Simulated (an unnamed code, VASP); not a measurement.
**FeSi in VASP and in the unnamed code**

File INCAR:

```
ALGO = Normal
EDIFF = 1E-6
EDIFFG = -0.04
ENCUT = 600
GGA = PE
IBRION = 2
ISIF = 3
ISMEAR = 0
ISPIN = 2
LASPH = T
LCHARG = F
LMAXMIX = 4
LORBIT = 11
LREAL = F
LWAVE = F
MAGMOM = 4 0
NELM = 150
NSW = 90
PREC = Accurate
SIGMA = 0.1
```

Contents of KPOINTS:

```
k-points
0
Gamma
  6 6 6
```

The input POSCAR:

```
FeSi
1.0
    3.1311421200      0.0000000000      0.0000000000
    0.0000000000      3.1311421200      0.0000000000
    0.0000000000      0.0000000000      3.1311421200
Fe Si
1 1
Direct
    0.0000000000      0.0000000000      0.0000000000
    0.5000000000      0.5000000000      0.5000000000
```

Input for the unnamed code:

```yaml
crystal:
  lattice:
    - [3.13114212, 0.0, 0.0]
    - [0.0, 3.13114212, 0.0]
    - [0.0, 0.0, 3.13114212]
  atoms:
    - { symbol: Fe, position: [0.0, 0.0, 0.0], spin: 4.0 }
    - { symbol: Si, position: [0.5, 0.5, 0.5] }
basis:
  ecutwfc: 420
kpoints:
  mp_grid: { grid: [6, 6, 6] }
hamiltonian:
  xc: pbe
scf:
  occupations: { method: gaussian, width: 0.1 }
  lower_state_search: "off"
output:
  forces: true
  stress: true
  eigenvalues: true
  populations: true
magnetization:
  spin_polarized: true
relax:
  adjacent_minimum: "off"
  f_tol: 0.04
  max_steps: 70
  cell: { stress_tol: 0.4 }
```

Alike in both runs: task relaxation of cell and atoms; functional PBE; k mesh 6 × 6 × 6; occupations gaussian, width 0.1 eV; collinear spin.

```csv
,VASP,unnamed code
version,VASP 6.6.1,unnamed code
potentials or method,"VASP PAW PBE potentials, release 64 (Fe, Si)","scalar-relativistic, plane waves, PAW"
plane-wave cutoff (eV),600,420
valence electrons in the cell,12,20
```

|  | VASP | unnamed code | unnamed code less VASP |
| --- | --- | --- | --- |
| gap on the k mesh at the Fermi level, each at its own relaxed structure (eV) | none | none | - |
| net moment per atom (μB) | 0.03 | 0.03 | 0.000 |
| relaxed volume (Å³/atom) | 10.60 | 10.58 | -0.021 |
| relaxed length of the cell vector where the two differ most in proportion (Å) | 2.768 | 2.766 | -0.0018 |

A gap of «none» marks a metal or a gap that the smearing closes. VASP's potentials hold 12 valence electrons a cell and the unnamed code's 20, so a difference there can come from the potentials and not from the codes. The unnamed code's warnings: seeded moment not kept.

Noted on VASP's run: the volume moved by over 15 %.

How long it took:

- unnamed code: 13 s of wall time on 1 thread of an Arm Neoverse V1, started by `dft run input.yaml --threads 1 --pin off --max-ram 2560MiB --backend cpu --events-out ev --progress --plain --runs-dir out`.

Each time is that of a single run on a shared host, so it is rough. The unnamed code's time covers its whole relaxation, of 6 steps. The unnamed code was a development build.
